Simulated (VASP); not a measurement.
# Ce (Fm-3m) in VASP: further runs

Ce is run at these levels: revPBE; tasks: single point.

Program: VASP 6.6.1. These are calculated values, not measurements. Logs are shortened: lines on timing, memory, paths and dates and some standing lists are left out, and cuts for length are marked.

### Step 1. The cell of the first run

Symmetry: Fm-3m, No. 225, cubic system. Conventional cell: a = 4.816 Å, b = 4.816 Å, c = 4.816 Å, α = 90.00°, β = 90.00°, γ = 90.00°. Ce (site symmetry m-3m) has 12 Ce at 3.41 Å within 4.5 Å.

### Step 2. Single point, revPBE (27.93 Å³/atom)

The input, INCAR:

```
SYSTEM = Ce
  PREC = Accurate
  ENCUT = 500
  EDIFF = 1E-6
  ISMEAR = -1
  SIGMA = 0.1
  LREAL = .FALSE.
  LASPH = .TRUE.
  NELM = 200
  ALGO = Normal
  ISIF = 2
  LWAVE = .FALSE.
  LCHARG = .FALSE.
  GGA = RE
  NBANDS = 12
  GGA_COMPAT = .FALSE.
  LMAXMIX = 6
```

The input, KPOINTS:

```
Automatic mesh
0
G
  15 15 15
  0 0 0
```

The input, POSCAR:

```
Ce
1.0
    0.0000000000      2.4080906949      2.4080906949
    2.4080906949      0.0000000000      2.4080906949
    2.4080906949      2.4080906949      0.0000000000
Ce
1
Direct
    0.0000000000      0.0000000000      0.0000000000
```

Potentials or basis: VASP PAW PBE potentials, release 64 (Ce).

Command:

```bash
cat potpaw_PBE.64/Ce/POTCAR > POTCAR
mpirun -np 1 vasp_std > vasp.out
```

OUTCAR:

```text
SYSTEM = Ce
   PREC = Accurate
   ENCUT = 500
   EDIFF = 1E-6
   ISMEAR = -1
   LREAL = .FALSE.
   LASPH = .TRUE.
   NELM = 200
   ISIF = 2
   GGA = RE

 ion  position               nearest neighbor table
   1  0.000  0.000  0.000-

  LATTYP: Found a face centered cubic cell.
 ALAT       =     4.8161813898

  Lattice vectors:

 A1 = (   0.0000000000,   2.4080906949,   2.4080906949)
 A2 = (   2.4080906949,   0.0000000000,   2.4080906949)
 A3 = (   2.4080906949,   2.4080906949,   0.0000000000)

Analysis of symmetry for initial positions (statically):
=====================================================================
 Subroutine PRICEL returns:
 Original cell was already a primitive cell.

 Routine SETGRP: Setting up the symmetry group for a
 face centered cubic supercell.

 Subroutine GETGRP returns: Found 48 space group operations
 (whereof 48 operations were pure point group operations)
 out of a pool of 48 trial point group operations.

The static configuration has the point symmetry O_h .

Analysis of symmetry for dynamics (positions and initial velocities):
=====================================================================
 Subroutine PRICEL returns:
 Original cell was already a primitive cell.

 Routine SETGRP: Setting up the symmetry group for a
 face centered cubic supercell.

 Subroutine GETGRP returns: Found 48 space group operations
 (whereof 48 operations were pure point group operations)
 out of a pool of 48 trial point group operations.

The dynamic configuration has the point symmetry O_h .

 Subroutine INISYM returns: Found 48 space group operations
 (whereof 48 operations are pure point group operations),
 and found     1 'primitive' translations

----------------------------------------------------------------------------------------

                                     Primitive cell

  volume of cell :      27.9286

  direct lattice vectors                    reciprocal lattice vectors
     0.000000000  2.408090695  2.408090695    -0.207633376  0.207633376  0.207633376
     2.408090695  0.000000000  2.408090695     0.207633376 -0.207633376  0.207633376
     2.408090695  2.408090695  0.000000000     0.207633376  0.207633376 -0.207633376

  length of vectors
     3.405554520  3.405554520  3.405554520     0.359631556  0.359631556  0.359631556

  position of ions in fractional coordinates (direct lattice)
     0.000000000  0.000000000  0.000000000

  ion indices of the primitive-cell ions
   primitive index   ion index
                 1           1

----------------------------------------------------------------------------------------

 KPOINTS: Automatic mesh

Automatic generation of k-mesh.
 Grid dimensions read from file:
 generate k-points for:   15   15   15

 Generating k-lattice:

  Cartesian coordinates                     Fractional coordinates (reciprocal lattice)
    -0.013842225  0.013842225  0.013842225     0.066666667  0.000000000  0.000000000
     0.013842225 -0.013842225  0.013842225     0.000000000  0.066666667  0.000000000
     0.013842225  0.013842225 -0.013842225     0.000000000  0.000000000  0.066666667

  Length of vectors
     0.023975437  0.023975437  0.023975437

  Shift w.r.t. Gamma in fractional coordinates (k-lattice)
     0.000000000  0.000000000  0.000000000

 Subroutine IBZKPT returns following result:
 ===========================================

 Found    120 irreducible k-points:

 Following reciprocal coordinates:
            Coordinates               Weight
  0.000000  0.000000  0.000000      1.000000
  0.066667  0.000000  0.000000      8.000000
  0.133333  0.000000  0.000000      8.000000
  0.200000  0.000000  0.000000      8.000000
  0.266667  0.000000  0.000000      8.000000
  0.333333  0.000000  0.000000      8.000000
[... 16 lines left out ...]
  0.133333  0.133333  0.000000      6.000000
  0.200000  0.133333  0.000000     24.000000
 [... further k-points ...]
   k-points           NKPTS =    120   k-points in BZ     NKDIM =    120   number of bands    NBANDS=     12
   number of dos      NEDOS =    301   number of ions     NIONS =      1
   total plane-waves  NPLWV =  21952
   dimension x,y,z NGX =    28 NGY =   28 NGZ =   28
   dimension x,y,z NGXF=    56 NGYF=   56 NGZF=   56
   ions per type =               1
   NGX,Y,Z   is equivalent  to a cutoff of  13.67, 13.67, 13.67 a.u.
   NGXF,Y,Z  is equivalent  to a cutoff of  27.34, 27.34, 27.34 a.u.
 SYSTEM =  Ce
   PREC   = accura    normal or accurate (medium, high low for compatibility)
   ISTART =      0    job   : 0-new  1-cont  2-samecut
   ICHARG =      2    charge: 1-file 2-atom 10-const
   ISPIN  =      1    spin polarized calculation?
   LNONCOLLINEAR =      F non collinear calculations
   LSORBIT =      F    spin-orbit coupling
   LASPH  =      T    aspherical Exc in radial PAW
   ENCUT  =  500.0 eV  36.75 Ry    6.06 a.u.   6.21  6.21  6.21*2*pi/ulx,y,z
   NELM   =    200;   NELMIN=  2; NELMDL= -5     # of ELM steps
   EDIFF  = 0.1E-05   stopping-criterion for ELM
   LREAL  =      F    real-space projection
   EDIFFG = 0.1E-04   stopping-criterion for IOM
   NSW    =      0    number of steps for IOM
   IBRION =     -1    ionic relax: 0-MD 1-quasi-New 2-CG
   NFREE  =      0    steps in history (QN), initial steepest desc. (CG)
   ISIF   =      2    stress and relaxation
   ISYM   =      2    0-nonsym 1-usesym 2-fastsym
   POTIM  = 0.5000    time-step for ionic-motion
   TEBEG  =    0.0;   TEEND  =   0.0 temperature during run
   PSTRESS=    0.0 pullay stress
   NELECT =      12.0000    total number of electrons
   NUPDOWN=      -1.0000    fix difference up-down
   EMIN   =  10.00;   EMAX   =-10.00  energy-range for DOS
   EFERMI =   0.00;   METHOD = LEGACY
   ISMEAR =    -1;   SIGMA  =   0.10  broadening in eV -4-tet -1-fermi 0-gaus
   EFERMI_NEDOS =   21; number of points for ismear=-14 and -15
   IALGO  =     38    algorithm
   IMIX   =      4    mixing-type and parameters
     AMIX     =   0.40;   BMIX     =  1.00
     AMIX_MAG =   1.60;   BMIX_MAG =  1.00
  volume/ion in A,a.u.               =      27.93       188.47
  Fermi-wavevector in a.u.,A,eV,Ry     =   1.235338  2.334450 20.763301  1.526060
  Thomas-Fermi vector in A             =   2.369991
   LORBIT       =      0    0 simple, 1 ext, 2 COOP (PROOUT), +10 PAW based schemes
   GGA     = RE    functional components
   LHFCALC =     F    Hartree Fock is set to
   AEXX    =    0.0000 exact exchange contribution
   IVDW    =     0    specifies the selected vdW correction
   LEPSILON=     F    determine dielectric tensor
   LRPA    =     F    only Hartree local field effects (RPA)
 non-spin polarized calculation
  energy-cutoff  :      500.00
  volume of cell :       27.93
 maximum number of plane-waves:       725
 NGX is ok and might be reduce to    28

 number of electron      12.0000000 magnetization

 Free energy of the ion-electron system (eV)
  ---------------------------------------------------
  ext. energy  EPLUGINS =         0.00000000
  ---------------------------------------------------
  free energy    TOTEN  =        -5.60868394 eV

  energy without entropy =       -5.50182868  energy(sigma->0) =       -5.55525631

 E-fermi :   8.8871     XC(G=0): -10.9736

 val. band max:        8.8851958870   @ k =   0.4000   0.2667   0.1333
 cond. band min:       8.8881465481   @ k =   0.4000   0.0000   0.0000
 fundamental gap:      0.0029506612
 Fermi energy:         8.8871226657

 k-point     1 :       0.0000    0.0000    0.0000
  band No.  band energies     occupation
      1     -25.8102      2.00000
      2      -7.2163      2.00000
      3      -7.2163      2.00000
      4      -7.2163      2.00000
      5       5.8966      2.00000
      6       8.7572      1.57149
      7       9.2897      0.03508
      8       9.2897      0.03508
      9       9.2897      0.03508
     10       9.9824      0.00004
     11       9.9824      0.00004
     12       9.9824      0.00004

 k-point     2 :       0.0667    0.0000    0.0000
  band No.  band energies     occupation
      1     -25.7923      2.00000
      2      -7.3451      2.00000
      3      -7.2306      2.00000
      4      -7.2306      2.00000
      5       6.0837      2.00000
      6       8.7081      1.71381
      7       9.2739      0.04096
      8       9.2968      0.03272
      9       9.2968      0.03272
     10       9.8801      0.00010
     11       9.8801      0.00010
     12       9.9833      0.00003

 k-point     3 :       0.1333    0.0000    0.0000
  band No.  band energies     occupation
      1     -25.7415      2.00000
      2      -7.6948      2.00000
      3      -7.2705      2.00000
      4      -7.2705      2.00000
      5       6.5655      2.00000
      6       8.6128      1.87908
      7       9.2280      0.06402
      8       9.3183      0.02647
      9       9.3183      0.02647
     10       9.7228      0.00047
     11       9.7228      0.00047
     12       9.9858      0.00003
[... 286 lines left out ...]
 k-point    23 :       0.1333    0.1333    0.0000
  band No.  band energies     occupation
      1     -25.7183      2.00000
      2      -7.6774      2.00000
      3      -7.3755      2.00000
      4      -7.3755      2.00000
      5       6.8114      2.00000
      6       8.4657      1.97086
      7       9.1493      0.13545
      8       9.3524      0.01890
      9       9.3524      0.01890
     10       9.7314      0.00043
     11       9.7314      0.00043
     12       9.8588      0.00012

 k-point    24 :       0.2000    0.1333    0.0000
  band No.  band energies     occupation
      1     -25.6617      2.00000
      2      -7.9917      2.00000
      3      -7.4532      2.00000
      4      -7.4315      2.00000
      5       7.2740      2.00000
      6       8.3300      1.99241
      7       9.0772      0.25995
      8       9.3867      0.01345
      9       9.3871      0.01338
     10       9.6498      0.00097
     11       9.6595      0.00088
     12       9.8344      0.00015

 [... further k-points ...]
[... 5 lines left out ...]
  --------------------------------------------------------------------------------------
  -------------------------------------------------------------------------------------
  Total       -0.0513424     -0.0513424     -0.0513424      0.0000000      0.0000000      0.0000000
  in kB       -2.9453603     -2.9453603     -2.9453603      0.0000000      0.0000000      0.0000000
  external PRESSURE =      -2.9453603 kB  Pullay stress =       0.0000000 kB

 VOLUME and BASIS-vectors are now :
 -----------------------------------------------------------------------------
  energy-cutoff  :      500.00
  volume of cell :       27.93
      direct lattice vectors                 reciprocal lattice vectors
     0.000000000  2.408090695  2.408090695    -0.207633376  0.207633376  0.207633376
     2.408090695  0.000000000  2.408090695     0.207633376 -0.207633376  0.207633376
     2.408090695  2.408090695  0.000000000     0.207633376  0.207633376 -0.207633376

 POSITION                                       TOTAL-FORCE (eV/Angst)
 -----------------------------------------------------------------------------------
      0.00000      0.00000      0.00000         0.000000      0.000000      0.000000
 -----------------------------------------------------------------------------------
    total drift:                                0.000000     -0.000000      0.000000

  FREE ENERGIE OF THE ION-ELECTRON SYSTEM (eV)
  ---------------------------------------------------
  free  energy   TOTEN  =        -5.6086839397 eV

  energy  without entropy=       -5.5018286782  energy(sigma->0) =       -5.55525631
```

Wall time 100 s (1 thread of Intel Xeon 8481C, shared host); peak memory 0.2 GiB.

What came out:

```yaml
Free_energy: -5.6087 eV
Pressure: -0.3 GPa
Band_gap_on_the_k_mesh: zero (bands 6 and 7 overlap by 0.44 eV)
```

Caveat: the PAW data sets were made with another functional, which shifts forces and pressure a little; spin-orbit coupling is left out, which moves the levels of the heavy elements; semilocal functionals describe open f shells poorly, which spoils levels, moments and volumes. Spin polarisation is off, so any magnetic state and its effect on volume and gap are missing.

### Step 3. Single point, revPBE

The input, INCAR:

```
PREC = Accurate ; ENCUT = 500
EDIFF = 1E-6 ; ISMEAR = -1
SIGMA = 0.1 ; LREAL = F
LASPH = T ; NELM = 200
ALGO = Normal ; ISIF = 2
LWAVE = F ; LCHARG = F
GGA = RE ; NBANDS = 12
GGA_COMPAT = F ; LMAXMIX = 6
```

The input, KPOINTS:

```
Automatic mesh
0
Gamma
  11 11 11
```

POSCAR is that of step 2.

Potentials or basis: VASP PAW PBE potentials, release 64 (Ce).

Command:

```bash
cat potpaw_PBE.64/Ce/POTCAR > POTCAR
mpirun -np 1 vasp_std > vasp.out
```

Run time: 29 s. Hardware: 1 thread of Intel Xeon 8481C, shared host; peak memory 0.18 GiB.

The run converged. Its results:

```
Free energy            : -5.6096 eV
Pressure               : -0.3 GPa
Band gap on the k mesh : zero (bands 6 and 7 overlap by 0.39 eV)
```

Levels at points of the mesh, in eV from the Fermi level:
| k point | band 4 | band 5 | band 6 | band 7 | band 8 | band 9 |
| --- | --- | --- | --- | --- | --- | --- |
| (0.00, 0.00, 0.00) | -16.10 | -2.99 | -0.13 | 0.40 | 0.40 | 0.40 |

Caveat: the PAW data sets were made with another functional, which shifts forces and pressure a little; spin-orbit coupling is left out, which moves the levels of the heavy elements; semilocal functionals describe open f shells poorly, which spoils levels, moments and volumes. Spin polarisation is off, so any magnetic state and its effect on volume and gap are missing.
